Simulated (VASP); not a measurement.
# YSb (Fm-3m) in VASP: elastic constants with LDA

Aim: the elastic constants of YSb with LDA.

Program: VASP 6.6.1. These are calculated values, not measurements. Logs are shortened: lines on timing, memory, paths and dates and some standing lists are left out, and cuts for length are marked.

## (1) The cell of the first run

The structure is cubic, space group Fm-3m (No. 225). The conventional cell has a = 6.060 Å, b = 6.060 Å, c = 6.060 Å, α = 90.00°, β = 90.00°, γ = 90.00°. Within 4.0 Å of Y (site symmetry m-3m) lie 6 Sb at 3.03 Å. Sb (site symmetry m-3m) has 6 Y at 3.03 Å within 4.0 Å.

## (2) Elastic constants, LDA

INCAR reads:

```
PREC = Accurate
ENCUT = 600
EDIFF = 1E-8
ISMEAR = -1
SIGMA = 0.15
LREAL = False
LASPH = True
NELM = 100
ALGO = Normal
ISIF = 3
LWAVE = False
LCHARG = False
NBANDS = 15
IBRION = 6
NFREE = 2
POTIM = 0.015
NSW = 1
```

KPOINTS reads:

```
regular mesh
0
Gamma
  12 12 12
```

POSCAR reads:

```
YSb
1.0
    0.0000000000      3.0298121484      3.0298121484
    3.0298121484      0.0000000000      3.0298121484
    3.0298121484      3.0298121484      0.0000000000
Y Sb
1 1
Direct
    0.5000000000      0.5000000000      0.5000000000
    0.0000000000      0.0000000000      0.0000000000
```

Potentials or basis: VASP PAW LDA potentials, release 64 (Y_sv, Sb).

Launch:

```sh
$ cat potpaw_LDA.64/Y_sv/POTCAR potpaw_LDA.64/Sb/POTCAR > POTCAR
$ mpirun -np 1 vasp_std > vasp.out
```

OUTCAR:

```text
PREC = Accurate
   ENCUT = 600
   EDIFF = 1E-8
   ISMEAR = -1
   LREAL = False
   LASPH = True
   NELM = 100
   ISIF = 3
   IBRION = 6
   NFREE = 2
   POTIM = 0.015
   NSW = 1

 ion  position               nearest neighbor table
   1  0.500  0.500  0.500-   2 3.03   2 3.03   2 3.03   2 3.03   2 3.03   2 3.03
   2  0.000  0.000  0.000-   1 3.03   1 3.03   1 3.03   1 3.03   1 3.03   1 3.03

  LATTYP: Found a face centered cubic cell.
 ALAT       =     6.0596242968

  Lattice vectors:

 A1 = (   0.0000000000,   3.0298121484,   3.0298121484)
 A2 = (   3.0298121484,   0.0000000000,   3.0298121484)
 A3 = (   3.0298121484,   3.0298121484,   0.0000000000)

Analysis of symmetry for initial positions (statically):
=====================================================================
 Subroutine PRICEL returns:
 Original cell was already a primitive cell.

 Routine SETGRP: Setting up the symmetry group for a
 face centered cubic supercell.

 Subroutine GETGRP returns: Found 48 space group operations
 (whereof 48 operations were pure point group operations)
 out of a pool of 48 trial point group operations.

The static configuration has the point symmetry O_h .

Analysis of symmetry for dynamics (positions and initial velocities):
=====================================================================
 Subroutine PRICEL returns:
 Original cell was already a primitive cell.

 Routine SETGRP: Setting up the symmetry group for a
 face centered cubic supercell.

 Subroutine GETGRP returns: Found 48 space group operations
 (whereof 48 operations were pure point group operations)
 out of a pool of 48 trial point group operations.

The dynamic configuration has the point symmetry O_h .

 Subroutine INISYM returns: Found 48 space group operations
 (whereof 48 operations are pure point group operations),
 and found     1 'primitive' translations

----------------------------------------------------------------------------------------

                                     Primitive cell

  volume of cell :      55.6259

  direct lattice vectors                    reciprocal lattice vectors
     0.000000000  3.029812148  3.029812148    -0.165026733  0.165026733  0.165026733
     3.029812148  0.000000000  3.029812148     0.165026733 -0.165026733  0.165026733
     3.029812148  3.029812148  0.000000000     0.165026733  0.165026733 -0.165026733

  length of vectors
     4.284801432  4.284801432  4.284801432     0.285834686  0.285834686  0.285834686

  position of ions in fractional coordinates (direct lattice)
     0.500000000  0.500000000  0.500000000
     0.000000000  0.000000000  0.000000000

  ion indices of the primitive-cell ions
   primitive index   ion index
                 1           1
                 2           2

----------------------------------------------------------------------------------------

 KPOINTS: regular mesh

Automatic generation of k-mesh.
 Grid dimensions read from file:
 generate k-points for:   12   12   12

 Generating k-lattice:

  Cartesian coordinates                     Fractional coordinates (reciprocal lattice)
    -0.013752228  0.013752228  0.013752228     0.083333333  0.000000000  0.000000000
     0.013752228 -0.013752228  0.013752228     0.000000000  0.083333333  0.000000000
     0.013752228  0.013752228 -0.013752228     0.000000000  0.000000000  0.083333333

  Length of vectors
[... 107 lines left out ...]

  FORCE on cell =-STRESS in cart. coord.  units (eV):
  Direction    XX          YY          ZZ          XY          YZ          ZX
  --------------------------------------------------------------------------------------
  -------------------------------------------------------------------------------------
  Total        0.0528968      0.0528968      0.0528968      0.0000000     -0.0000000      0.0000000
  in kB        1.5235721      1.5235721      1.5235721      0.0000000     -0.0000000      0.0000000
  external PRESSURE =       1.5235721 kB  Pullay stress =       0.0000000 kB
[... 89 lines left out ...]
  FREE ENERGIE OF THE ION-ELECTRON SYSTEM (eV)
  ---------------------------------------------------
  free  energy   TOTEN  =       -14.2353545507 eV

  energy  without entropy=      -14.2084883623  energy(sigma->0) =      -14.22192146

[... ionic steps 4 to 14 ...]

--------------------------------------- Ionic step       15  -------------------------------------------

 number of electron      16.0000000 magnetization

------------------------ aborting loop because EDIFF is reached ----------------------------------------
[... 67 lines left out ...]
--------------------------------------- Ionic step       17  -------------------------------------------

 number of electron      16.0000001 magnetization

 Free energy of the ion-electron system (eV)
  ---------------------------------------------------
  ext. energy  EPLUGINS =         0.00000000
  ---------------------------------------------------
  free energy    TOTEN  =       -14.24278610 eV

  energy without entropy =      -14.21600511  energy(sigma->0) =      -14.22939560

 E-fermi :   5.4819     XC(G=0): -10.1448

 val. band max:        5.4451172280   @ k =   0.5000   0.4167   0.0000
 cond. band min:       5.5549984802   @ k =   0.0000   0.4167   0.3333
 fundamental gap:      0.1098812522
 Fermi energy:         5.4819276477

 k-point     1 :       0.0000    0.0000    0.0000
  band No.  band energies     occupation
      1     -36.9170      2.00000
      2     -17.0270      2.00000
      3     -17.0269      2.00000
      4     -17.0269      2.00000
      5      -4.6153      2.00000
      6       6.3398      0.00654
      7       6.3398      0.00654
      8       6.3470      0.00624
      9       6.5334      0.00180
     10       6.5445      0.00168
     11       6.5445      0.00168
     12       7.2564      0.00001
     13       7.2608      0.00001
     14       9.8882      0.00000
[... 401 lines left out ...]
      2     -17.1509      2.00000
      3     -17.0576      2.00000
      4     -17.0371      2.00000
      5      -3.0196      2.00000
      6       1.4870      2.00000
      7       3.3889      2.00000
      8       3.7060      1.99999
      9       8.0187      0.00000
     10       8.3325      0.00000
     11       8.4463      0.00000
     12      10.1550      0.00000
     13      10.7479      0.00000
     14      11.3750      0.00000
     15      13.6738      0.00000

 [... further k-points ...]
[... 5 lines left out ...]
  --------------------------------------------------------------------------------------
  -------------------------------------------------------------------------------------
  Total        0.0602699      0.0531792      0.0531792      0.0000000      0.0000000      0.0000000
  in kB        1.7359371      1.5317042      1.5317042      0.0000000      0.0000000      0.0000000
  external PRESSURE =       1.5997818 kB  Pullay stress =       0.0000000 kB
[... 17 lines left out ...]
  FREE ENERGIE OF THE ION-ELECTRON SYSTEM (eV)
  ---------------------------------------------------
  free  energy   TOTEN  =       -14.2427860978 eV

  energy  without entropy=      -14.2160051067  energy(sigma->0) =      -14.22939560

 INTERNAL STRAIN TENSORS FROM STRAINED CELLS
 ============================================

 INTERNAL STRAIN TENSOR FOR ION    1 for displacements in x,y,z  (eV/Angst):
          X           Y           Z          XY          YZ          ZX
  --------------------------------------------------------------------------------
  x     0.00000     0.00000     0.00000    -0.00000    -0.00000    -0.00000
  y    -0.00000     0.00000    -0.00000     0.00000    -0.00000    -0.00000
  z    -0.00000    -0.00000     0.00000     0.00000     0.00000     0.00000

 INTERNAL STRAIN TENSORS FROM DISPLACED ATOMS
 ============================================

 INTERNAL STRAIN TENSOR FOR ION    1 for displacements in x,y,z  (eV/Angst):
          X           Y           Z          XY          YZ          ZX
  --------------------------------------------------------------------------------
  x     0.00000     0.00000     0.00000     0.00000     0.00000     0.00000
  y     0.00000     0.00000     0.00000     0.00000     0.00000     0.00000
  z     0.00000     0.00000     0.00000     0.00000     0.00000     0.00000

 INTERNAL STRAIN TENSOR FOR ION    2 for displacements in x,y,z  (eV/Angst):
          X           Y           Z          XY          YZ          ZX
  --------------------------------------------------------------------------------
  x     0.00000     0.00000     0.00000     0.00000     0.00000     0.00000
  y     0.00000     0.00000     0.00000     0.00000     0.00000     0.00000
  z     0.00000     0.00000     0.00000     0.00000     0.00000     0.00000

 Eigenvectors and eigenvalues of the dynamical matrix
 ----------------------------------------------------

   1 f  =    5.251524 THz    32.996301 2PiTHz  175.171999 cm-1    21.718550 meV
             X         Y         Z           dx          dy          dz
      3.029812  3.029812  3.029812     0.760246   -0.000000    0.000000
      0.000000  0.000000  0.000000    -0.649635    0.000000    0.000000
[... 21 lines left out ...]
   6 f/i=    0.000092 THz     0.000580 2PiTHz    0.003082 cm-1     0.000382 meV
             X         Y         Z           dx          dy          dz
      3.029812  3.029812  3.029812    -0.505880    0.407244    0.016265
      0.000000  0.000000  0.000000    -0.592014    0.476583    0.019034

--------------------------------------------------------------------------------------------------------

 ELASTIC MODULI CONTR FROM IONIC RELAXATION (kBar)
 Direction    XX          YY          ZZ          XY          YZ          ZX
 --------------------------------------------------------------------------------
 XX           0.0000      0.0000      0.0000      0.0000      0.0000      0.0000
 YY           0.0000      0.0000      0.0000      0.0000      0.0000      0.0000
 ZZ           0.0000      0.0000      0.0000      0.0000      0.0000      0.0000
 XY           0.0000      0.0000      0.0000      0.0000      0.0000      0.0000
 YZ           0.0000      0.0000      0.0000      0.0000      0.0000      0.0000
 ZX           0.0000      0.0000      0.0000      0.0000      0.0000      0.0000
 --------------------------------------------------------------------------------

 TOTAL ELASTIC MODULI (kBar)
 Direction    XX          YY          ZZ          XY          YZ          ZX
 --------------------------------------------------------------------------------
 XX        1757.1990    172.2598    172.2598      0.0000      0.0000      0.0000
 YY         172.2598   1757.1990    172.2598     -0.0000     -0.0000     -0.0000
 ZZ         172.2598    172.2598   1757.1990     -0.0000      0.0000      0.0000
 XY           0.0000     -0.0000     -0.0000    234.2728     -0.0000     -0.0000
 YZ           0.0000     -0.0000      0.0000     -0.0000    234.2728     -0.0000
 ZX           0.0000     -0.0000      0.0000     -0.0000     -0.0000    234.2728
 --------------------------------------------------------------------------------
```

Run time: 82 min. Hardware: 1 thread of Intel Xeon 8259CL, shared host; peak memory 0.89 GiB.

What came out:

| Item | Value |
| --- | --- |
| Elastic constants C11, C12, C44 | 176, 17, 23 GPa |
| Voigt bulk modulus | 70 GPa |
| Highest phonon frequency at Γ | 175 cm⁻¹ |

Phonon frequencies in cm⁻¹ (negative: imaginary):
```csv
q point,frequencies
"(0.000, 0.000, 0.000)",0 0 0 175 175 175
```

Elastic tensor in Voigt notation (GPa, in the Cartesian axes of the cell as first typed):
```
176  17  17   0   0   0
 17 176  17   0   0   0
 17  17 176   0   0   0
  0   0   0  23   0   0
  0   0   0   0  23   0
  0   0   0   0   0  23
```

Clamped-ion elastic tensor (GPa):
```
176  17  17   0   0   0
 17 176  17   0   0   0
 17  17 176   0   0   0
  0   0   0  23   0   0
  0   0   0   0  23   0
  0   0   0   0   0  23
```

Caveat: spin-orbit coupling is left out, which moves the levels of the heavy elements.
